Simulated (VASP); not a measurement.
Input of a VASP 6.6.1 run:

The input INCAR:

```
PREC = Accurate ; ENCUT = 520
EDIFF = 1E-6 ; ISMEAR = -1
SIGMA = 0.026 ; LREAL = Auto
LASPH = True ; NELM = 60
ALGO = Normal ; ISIF = 2
LWAVE = False ; LCHARG = True
GGA = PE ; LELF = True
LVHAR = True ; NBANDS = 46
```

File KPOINTS:

```
Automatic mesh
0
Gamma
  2 2 2
```

POSCAR

```
BeTe
1.0
    0.0000000000      5.6572472447      5.6572472447
    5.6572472447      0.0000000000      5.6572472447
    5.6572472447      5.6572472447      0.0000000000
Be Te
8 8
Direct
   -0.0015225603     -0.0025762530      0.0038742341
    0.0003446022     -0.0002311195      0.5081843476
    0.0108300906      0.4946192696      0.0047619450
    0.0061677524      0.5072561576      0.4866496692
    0.4828203333     -0.0019749888      0.0020699113
    0.5174401742     -0.0102341293      0.4957927201
    0.5065805640      0.5072671170     -0.0085786422
    0.4976653624      0.5018811937      0.4972642839
    0.1142583967      0.1140446885      0.1444649605
    0.1338263942      0.1326804305      0.6128687416
    0.1368949361      0.6211283241      0.1143445694
    0.1163744435      0.6362032353      0.6265605597
    0.6143920090      0.1343311450      0.1213391373
    0.6297439101      0.1189682846      0.6228969404
    0.6257744883      0.6361487919      0.1181486280
    0.6361823771      0.6228412596      0.6121326946
```

Potentials or basis: VASP PAW PBE potentials, release 64 (Be, Te).

Launch:

```sh
$ cat potpaw_PBE.64/Be/POTCAR potpaw_PBE.64/Te/POTCAR > POTCAR
$ mpirun -np 1 vasp_std > vasp.out
```

Q: What does it give for the largest force?

A: 0.858 eV/Å.

Q: What does it give for the pressure?

A: 0.9 GPa.

Q: Estimate the band gap on the k mesh.

A: 1.78 eV.

Stress tensor (GPa, compression positive):
```
 0.93 -0.08  0.30
-0.08  0.92 -0.03
 0.30 -0.03  0.90
```

Caveat: the k points lie up to 0.48 Å⁻¹ apart; the atoms stand as in a frame of molecular dynamics; spin-orbit coupling is left out, which moves the levels of the heavy elements.

The PBE single point behind this (16 atoms in its input) took 4 min (wall time) on one MPI rank of Intel Xeon Platinum 8375C (Ice Lake). The host was shared with other jobs, which can slow a run.
